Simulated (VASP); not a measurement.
# VW7S16 (a cell with a defect) in VASP: further runs, part 2 of 2

VASP 6.6.1. Earlier steps stand in the parts before.

## Step 3: Electric field gradients, PBE

Contents of INCAR:

```
SYSTEM = VW7S16
  PREC = Accurate
  ENCUT = 520
  EDIFF = 1E-8
  ISMEAR = -5
  SIGMA = 0.1
  LREAL = Auto
  LASPH = .TRUE.
  NELM = 80
  ALGO = Normal
  ISIF = 2
  LWAVE = .FALSE.
  LCHARG = .FALSE.
  GGA = PE
  LEFG = .TRUE.
  NELECT = 206.0
  NBANDS = 122
```

Contents of KPOINTS:

```
Automatic mesh
0
G
  4 4 2
  0 0 0
```

Contents of POSCAR:

```
VW7S16
1.0
    6.3600000000      0.0000000000      0.0000000000
   -3.1800000000      5.5079215680      0.0000000000
    0.0000000000      0.0000000000     12.5000000000
V W S
1 7 16
Direct
    0.1666666666      0.3333333334      0.2500000000
    0.1666666666      0.8333333334      0.2500000000
    0.6666666666      0.3333333334      0.2500000000
    0.6666666666      0.8333333334      0.2500000000
    0.3333333334      0.1666666666      0.7500000000
    0.3333333334      0.6666666666      0.7500000000
    0.8333333334      0.1666666666      0.7500000000
    0.8333333334      0.6666666666      0.7500000000
    0.1666666666      0.3333333334      0.6250000000
    0.1666666666      0.8333333334      0.6250000000
    0.6666666666      0.3333333334      0.6250000000
    0.6666666666      0.8333333334      0.6250000000
    0.3333333334      0.1666666666      0.1250000000
    0.3333333334      0.6666666666      0.1250000000
    0.8333333334      0.1666666666      0.1250000000
    0.8333333334      0.6666666666      0.1250000000
    0.1666666666      0.3333333334      0.8750000000
    0.1666666666      0.8333333334      0.8750000000
    0.6666666666      0.3333333334      0.8750000000
    0.6666666666      0.8333333334      0.8750000000
    0.3333333334      0.1666666666      0.3750000000
    0.3333333334      0.6666666666      0.3750000000
    0.8333333334      0.1666666666      0.3750000000
    0.8333333334      0.6666666666      0.3750000000
```

Potentials or basis: VASP PAW PBE potentials, release 64 (V_sv, W_sv, S).

The run is started by

```bash
$ cat potpaw_PBE.64/V_sv/POTCAR potpaw_PBE.64/W_sv/POTCAR potpaw_PBE.64/S/POTCAR > POTCAR
$ mpirun -np 1 vasp_std > vasp.out
```

OUTCAR:

```text
SYSTEM = VW7S16
   PREC = Accurate
   ENCUT = 520
   EDIFF = 1E-8
   ISMEAR = -5
   LREAL = Auto
   LASPH = .TRUE.
   NELM = 80
   ISIF = 2
   GGA = PE
   NELECT = 206.0

 ion  position               nearest neighbor table
   1  0.167  0.333  0.250-  14 2.41  22 2.41  15 2.41  23 2.41  13 2.41  21 2.41   2 3.18   4 3.18
                             2 3.18   4 3.18   3 3.18   3 3.18
   2  0.167  0.833  0.250-  13 2.41  21 2.41  16 2.41  24 2.41  22 2.41  14 2.41   1 3.18   3 3.18
                             1 3.18   3 3.18   4 3.18   4 3.18
   3  0.667  0.333  0.250-  16 2.41  24 2.41  21 2.41  13 2.41  23 2.41  15 2.41   2 3.18   4 3.18
                             4 3.18   2 3.18   1 3.18   1 3.18
   4  0.667  0.833  0.250-  15 2.41  23 2.41  22 2.41  14 2.41  16 2.41  24 2.41   1 3.18   3 3.18
                             3 3.18   1 3.18   2 3.18   2 3.18
   5  0.333  0.167  0.750-  10 2.41  18 2.41  11 2.41  19 2.41   9 2.41  17 2.41   6 3.18   8 3.18
                             6 3.18   8 3.18   7 3.18   7 3.18
   6  0.333  0.667  0.750-   9 2.41  17 2.41  12 2.41  20 2.41  18 2.41  10 2.41   5 3.18   7 3.18
                             5 3.18   7 3.18   8 3.18   8 3.18
   7  0.833  0.167  0.750-  12 2.41  20 2.41  17 2.41   9 2.41  19 2.41  11 2.41   6 3.18   8 3.18
                             8 3.18   6 3.18   5 3.18   5 3.18
   8  0.833  0.667  0.750-  11 2.41  19 2.41  18 2.41  10 2.41  12 2.41  20 2.41   5 3.18   7 3.18
                             7 3.18   5 3.18   6 3.18   6 3.18
   9  0.167  0.333  0.625-   6 2.41   7 2.41   5 2.41
  10  0.167  0.833  0.625-   5 2.41   8 2.41   6 2.41
  11  0.667  0.333  0.625-   8 2.41   5 2.41   7 2.41
  12  0.667  0.833  0.625-   7 2.41   6 2.41   8 2.41
  13  0.333  0.167  0.125-   2 2.41   3 2.41   1 2.41
  14  0.333  0.667  0.125-   1 2.41   4 2.41   2 2.41
[... 8 lines left out ...]
  23  0.833  0.167  0.375-   4 2.41   1 2.41   3 2.41
  24  0.833  0.667  0.375-   3 2.41   2 2.41   4 2.41

  LATTYP: Found a hexagonal cell.
 ALAT       =     6.3600000000
 C/A-ratio  =     1.9654088050

  Lattice vectors:

 A1 = (   6.3600000000,   0.0000000000,   0.0000000000)
 A2 = (  -3.1800000000,   5.5079215680,   0.0000000000)
 A3 = (   0.0000000000,   0.0000000000,  12.5000000000)

Analysis of symmetry for initial positions (statically):
=====================================================================
 Subroutine PRICEL returns:
 Original cell was already a primitive cell.

 Routine SETGRP: Setting up the symmetry group for a
 hexagonal supercell.

 Subroutine GETGRP returns: Found 12 space group operations
 (whereof  2 operations were pure point group operations)
 out of a pool of 24 trial point group operations.

The static configuration has the point symmetry C_1h.
 The point group associated with its full space group is D_3h.

Analysis of symmetry for dynamics (positions and initial velocities):
=====================================================================
 Subroutine PRICEL returns:
 Original cell was already a primitive cell.

 Routine SETGRP: Setting up the symmetry group for a
 hexagonal supercell.

 Subroutine GETGRP returns: Found 12 space group operations
 (whereof  2 operations were pure point group operations)
 out of a pool of 24 trial point group operations.

The dynamic configuration has the point symmetry C_1h.
 The point group associated with its full space group is D_3h.
[... 169 lines left out ...]
 Free energy of the ion-electron system (eV)
  ---------------------------------------------------
  ext. energy  EPLUGINS =         0.00000000
  ---------------------------------------------------
  free energy    TOTEN  =      -191.62960011 eV

  energy without entropy =     -191.62960011  energy(sigma->0) =     -191.62960011

 E-fermi :   6.2152     XC(G=0): -10.6862

 val. band max:        6.1266678822   @ k =   0.2500   0.2500   0.5000
 cond. band min:       6.3228579745   @ k =   0.2500   0.2500   0.5000
 fundamental gap:      0.1961900924
 Fermi energy:         6.2151873766

 k-point     1 :       0.0000    0.0000    0.0000
  band No.  band energies     occupation
      1     -67.8403      2.00000
      2     -67.8277      2.00000
      3     -67.8277      2.00000
      4     -67.7672      2.00000
      5     -67.7522      2.00000
      6     -67.7491      2.00000
[... 933 lines left out ...]
    114       8.7953      0.00000
    115       8.9463      0.00000
 [bands above 115 left out]

------------------------ aborting loop because EDIFF is reached ----------------------------------------

  FORCE on cell =-STRESS in cart. coord.  units (eV):
  Direction    XX          YY          ZZ          XY          YZ          ZX
  --------------------------------------------------------------------------------------
  -------------------------------------------------------------------------------------
  Total       -7.5363007     -7.5363007    -12.0592547      0.0000000      0.0000000     -0.0000000
  in kB      -27.5748985    -27.5748985    -44.1241320      0.0000000      0.0000000     -0.0000000
  external PRESSURE =     -33.0913097 kB  Pullay stress =       0.0000000 kB

 VOLUME and BASIS-vectors are now :
 -----------------------------------------------------------------------------
  energy-cutoff  :      520.00
  volume of cell :      437.88
      direct lattice vectors                 reciprocal lattice vectors
     6.360000000  0.000000000  0.000000000     0.157232704  0.090778344  0.000000000
    -3.180000000  5.507921568  0.000000000     0.000000000  0.181556688  0.000000000
     0.000000000  0.000000000 12.500000000     0.000000000  0.000000000  0.080000000

 POSITION                                       TOTAL-FORCE (eV/Angst)
 -----------------------------------------------------------------------------------
     -0.00000      1.83597      3.12500         0.000000      0.000000     -0.000000
     -1.59000      4.58993      3.12500         0.205337      0.118551     -0.000000
      3.18000      1.83597      3.12500         0.000000     -0.237103     -0.000000
      1.59000      4.58993      3.12500        -0.205337      0.118551     -0.000000
      1.59000      0.91799      9.37500        -0.006972      0.004025     -0.000000
      0.00000      3.67195      9.37500         0.000000     -0.008051     -0.000000
[... 16 lines left out ...]
      4.77000      0.91799      4.68750         0.356802      0.206000     -0.469294
      3.18000      3.67195      4.68750         0.000000     -0.000000      0.059642
 -----------------------------------------------------------------------------------
    total drift:                               -0.000000      0.000000      0.000000

  FREE ENERGIE OF THE ION-ELECTRON SYSTEM (eV)
  ---------------------------------------------------
  free  energy   TOTEN  =      -191.6296001102 eV

  energy  without entropy=     -191.6296001102  energy(sigma->0) =     -191.62960011

 Electric field gradients (V/A^2)
---------------------------------------------------------------------
 ion       V_xx      V_yy      V_zz      V_xy      V_xz      V_yz
---------------------------------------------------------------------
   1      13.425    13.424   -26.849    -0.001    -0.000     0.000
   2      89.204    90.067  -179.271    -0.745    -0.000     0.000
   3      90.496    88.775  -179.271     0.001    -0.000     0.000
   4      89.205    90.065  -179.270     0.745    -0.000     0.000
   5      74.381    74.443  -148.824     0.054     0.000    -0.000
   6      74.473    74.350  -148.824     0.000     0.000    -0.000
[... 16 lines left out ...]
  23      19.213    20.389   -39.602    -1.018     2.664     1.538
  24      23.076    23.076   -46.152     0.001    -0.000     0.000
---------------------------------------------------------------------

 Electric field gradients after diagonalization (V/A^2)
 (convention: |V_zz| > |V_xx| > |V_yy|)
----------------------------------------------------------------------
 ion       V_xx      V_yy      V_zz     asymmetry (V_yy - V_xx)/ V_zz
----------------------------------------------------------------------
   1      13.426    13.424   -26.849       0.000
   2      90.496    88.775  -179.271       0.010
   3      90.496    88.775  -179.271       0.010
   4      90.495    88.775  -179.270       0.010
   5      74.474    74.350  -148.824       0.001
   6      74.473    74.350  -148.824       0.001
[... 16 lines left out ...]
  23      20.977    18.787   -39.764       0.055
  24      23.077    23.075   -46.152       0.000
----------------------------------------------------------------------

           NMR quadrupolar parameters

 Cq : quadrupolar parameter    Cq=e*Q*V_zz/h
 eta: asymmetry parameters     (V_yy - V_xx)/ V_zz
 Q  : nuclear electric quadrupole moment in mb (millibarn)
----------------------------------------------------------------------
 ion       Cq(MHz)       eta       Q (mb)
----------------------------------------------------------------------
   1      -0.065       0.000       1.000
   2      -0.433       0.010       1.000
   3      -0.433       0.010       1.000
   4      -0.433       0.010       1.000
   5      -0.360       0.001       1.000
   6      -0.360       0.001       1.000
[... 16 lines left out ...]
  23      -0.096       0.055       1.000
  24      -0.112       0.000       1.000
----------------------------------------------------------------------
```

It took 23 min on 1 thread of AMD EPYC 7R13 (Zen 3), shared host; peak memory 0.62 GiB.

What came out:

| Quantity | Value |
| --- | --- |
| Free energy | -191.6296 eV |
| Largest force | 0.624 eV/Å |
| Largest electric field gradient by atom | V -26.8; W -179.3, -148.8, -147.1 (each value once); S -41.9, -40.8, -39.8, -46.2 (each value once) V/Å² |

Forces in eV/Å, atoms in the order of the input:
```
V    0.000  0.000  0.000
W    0.205  0.119  0.000
W    0.000 -0.237  0.000
W   -0.205  0.119  0.000
W   -0.007  0.004  0.000
W    0.000 -0.008  0.000
W    0.007  0.004  0.000
W    0.000  0.000  0.000
S    0.000  0.000 -0.028
S    0.008  0.004 -0.031
S    0.000 -0.009 -0.031
S   -0.008  0.004 -0.031
S   -0.357  0.206  0.469
S    0.000 -0.412  0.469
S    0.357  0.206  0.469
S    0.000  0.000 -0.060
S    0.000  0.000  0.028
S    0.008  0.004  0.031
S    0.000 -0.009  0.031
S   -0.008  0.004  0.031
S   -0.357  0.206 -0.469
S    0.000 -0.412 -0.469
S    0.357  0.206 -0.469
S    0.000  0.000  0.060
```

Electric field gradients, principal values (V/Å²):
```tsv
atom	least	middle	greatest (by size)
1 V	13.424	13.426	-26.849
2 W	88.775	90.496	-179.271
3 W	88.775	90.496	-179.271
4 W	88.775	90.495	-179.270
5 W	74.350	74.474	-148.824
6 W	74.350	74.473	-148.824
7 W	74.350	74.473	-148.824
8 W	73.569	73.569	-147.138
9 S	20.938	20.939	-41.876
10 S	20.329	20.461	-40.790
11 S	20.329	20.461	-40.790
12 S	20.330	20.460	-40.790
13 S	18.786	20.978	-39.764
14 S	18.787	20.977	-39.764
15 S	18.787	20.977	-39.764
16 S	23.075	23.077	-46.152
17 S	20.938	20.939	-41.876
18 S	20.329	20.461	-40.790
19 S	20.329	20.461	-40.790
20 S	20.330	20.460	-40.790
21 S	18.786	20.978	-39.764
22 S	18.787	20.977	-39.764
23 S	18.787	20.977	-39.764
24 S	23.075	23.077	-46.152
```

Caveat: the cell carries a net charge on a neutralising background, which shifts energy and pressure; the cell is charged against a uniform background, so pressure and absolute levels hang on convention; without QUAD_EFG the Cq values of the log hold for a quadrupole moment of 1 mb, not for the nuclei; spin-orbit coupling is left out, which moves the levels of the heavy elements; the run has no spin polarisation; tetrahedron occupations give inexact forces and stress in metals.
